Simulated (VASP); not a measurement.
Input of a VASP 6.6.1 run:

Contents of INCAR:

```
SYSTEM = TiHg
PREC = Accurate
ENCUT = 520
EDIFF = 1E-6
ISMEAR = 0
SIGMA = 0.1
LREAL = .False.
LASPH = .True.
NELM = 100
ALGO = Normal
ISIF = 2
LWAVE = .False.
LCHARG = .False.
GGA = CA
NBANDS = 19
```

File KPOINTS:

```
regular mesh
0
Gamma
  14 14 10
  0 0 0
```

File POSCAR:

```
TiHg
1.0
    2.9285937461      0.0000000000      0.0000000000
    0.0000000000      2.9285937461      0.0000000000
    0.0000000000      0.0000000000      4.0265872293
Ti Hg
1 1
Direct
    0.5000000000      0.5000000000      0.5000000000
    0.0000000000      0.0000000000      0.0000000000
```

Potentials or basis: VASP PAW LDA potentials, release 64 (Ti_sv, Hg).

Run with:

```sh
$ cat potpaw_LDA.64/Ti_sv/POTCAR potpaw_LDA.64/Hg/POTCAR > POTCAR
$ mpirun -np 1 vasp_std > vasp.out
```

Task: What does it give for the band gap on the k mesh?

Result: Zero (bands 12 and 13 overlap by 1.27 eV).

Task: Predict the pressure.

Result: 1.1 GPa.

Caveat: spin-orbit coupling is left out, which moves the levels of the heavy elements.

The LDA single point behind this (2 atoms in its input) took 37 s of wall time on one MPI rank of Intel Xeon 6975P-C (Granite Rapids). The host was shared with other jobs.
